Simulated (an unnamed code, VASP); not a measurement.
One calculation of TeOs, two programs

File INCAR:

```
SYSTEM = TeOs
ALGO = Normal ; EDIFF = 1E-7
EDIFFG = -0.04 ; ENCUT = 600
GGA = PE ; IBRION = 2
ISIF = 3 ; ISMEAR = 0
LASPH = .TRUE. ; LCHARG = .FALSE.
LREAL = .FALSE. ; LWAVE = .FALSE.
NELM = 100 ; NSW = 90
PREC = Accurate ; SIGMA = 0.1
```

The input KPOINTS:

```
k-points
0
G
  6 6 6
  0 0 0
```

The input POSCAR:

```
TeOs
1.0
    3.5955571700      0.0000000000      0.0000000000
    0.0000000000      3.5955571700      0.0000000000
    0.0000000000      0.0000000000      3.5955571700
Te Os
1 1
Direct
    0.0000000000      0.0000000000      0.0000000000
    0.5000000000      0.5000000000      0.5000000000
```

Input for the unnamed code:

```yaml
crystal:
  lattice:
    - [3.59555717, 0.0, 0.0]
    - [0.0, 3.59555717, 0.0]
    - [0.0, 0.0, 3.59555717]
  atoms:
    - { symbol: Te, position: [0.0, 0.0, 0.0] }
    - { symbol: Os, position: [0.5, 0.5, 0.5] }
basis:
  ecutwfc: 420
kpoints:
  mp_grid: { grid: [6, 6, 6] }
hamiltonian:
  xc: pbe
scf:
  occupations: { method: gaussian, width: 0.1 }
  lower_state_search: "off"
output:
  forces: true
  stress: true
  eigenvalues: true
relax:
  adjacent_minimum: "off"
  f_tol: 0.04
  max_steps: 70
  cell: { stress_tol: 0.4 }
```

Alike in both runs: task relaxation of cell and atoms; functional PBE; k mesh 6 × 6 × 6; occupations gaussian, width 0.1 eV; no spin polarisation.

|  | VASP | unnamed code |
| --- | --- | --- |
| version | VASP 6.6.1 | unnamed code |
| potentials or method | VASP PAW PBE potentials, release 64 (Te, Os), cutoff 600 eV | scalar-relativistic, plane waves, PAW |
| valence electrons in the cell | 14 | 32 |

|  | VASP | unnamed code | unnamed code less VASP |
| --- | --- | --- | --- |
| gap on the k mesh at the Fermi level, each at its own relaxed structure (eV) | none | none | - |
| relaxed volume (Å³/atom) | 18.46 | 18.46 | +0.001 |
| relaxed cell length with the largest relative difference (Å) | 3.330 | 3.330 | +0.0001 |

A gap of «none» marks a metal or a gap that the smearing closes. VASP's potentials hold 14 valence electrons a cell and the unnamed code's 32, so a difference there can come from the potentials and not from the codes.

Spin-orbit coupling is off throughout. Noted on VASP's run: the volume moved by over 15 %.

Run times:

- unnamed code: 6.4 s of wall time on 1 thread of an Arm Neoverse V2, started by `dft run input.yaml --threads 1 --pin off --max-ram 2048MiB --backend cpu --events-out ev --progress --plain --runs-dir out`.

Each time is that of a single run on a host shared with other jobs, which can slow it. The unnamed code's time covers its whole relaxation, of 6 steps. The unnamed code was a development build. These times show the scale of the cost.
